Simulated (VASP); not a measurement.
Wanted: the native input for a VASP 6.6.1 run.

```
Task                   : single point
Functional             : PBEsol
Potentials or basis    : VASP PAW PBE potentials, release 64 (Mo_sv)
Cutoff                 : 500 eV
k mesh                 : 18 × 18 × 18
Occupations            : gaussian, width 0.1 eV
Spin                   : no spin polarisation
Dipole correction      : no
Further INCAR settings : ALGO = Normal; EDIFF = 1e-06; NBANDS = 13
```

The structure of Mo lies in POSCAR:

```
Mo
1.0
   -1.5647222830      1.5647222830      1.5647222830
    1.5647222830     -1.5647222830      1.5647222830
    1.5647222830      1.5647222830     -1.5647222830
Mo
1
Direct
    0.0000000000      0.0000000000      0.0000000000
```

The input as run:

INCAR

```
PREC = Accurate
ENCUT = 500
EDIFF = 1E-6
ISMEAR = 0
SIGMA = 0.1
LREAL = False
LASPH = True
NELM = 120
ALGO = Normal
ISIF = 2
LWAVE = False
LCHARG = True
GGA = PS
LELF = True
LVHAR = True
NBANDS = 13
GGA_COMPAT = False
```

KPOINTS

```
regular mesh
0
Gamma
  18 18 18
```

Potentials or basis: VASP PAW PBE potentials, release 64 (Mo_sv).

Launch:

```sh
$ cat potpaw_PBE.64/Mo_sv/POTCAR > POTCAR
$ mpirun -np 1 vasp_std > vasp.out
```

It gave:

| Quantity | Value |
| --- | --- |
| Pressure | 0.5 GPa |
| Band gap on the k mesh | zero (bands 7 and 8 overlap by 5.53 eV) |

Caveat: the PAW data sets were made with another functional, which shifts forces and pressure a little.

Wall time 39 s on 1 thread of Intel(R) Xeon(R) Processor (Emerald Rapids), on a shared host, peak memory 0.15 GiB.
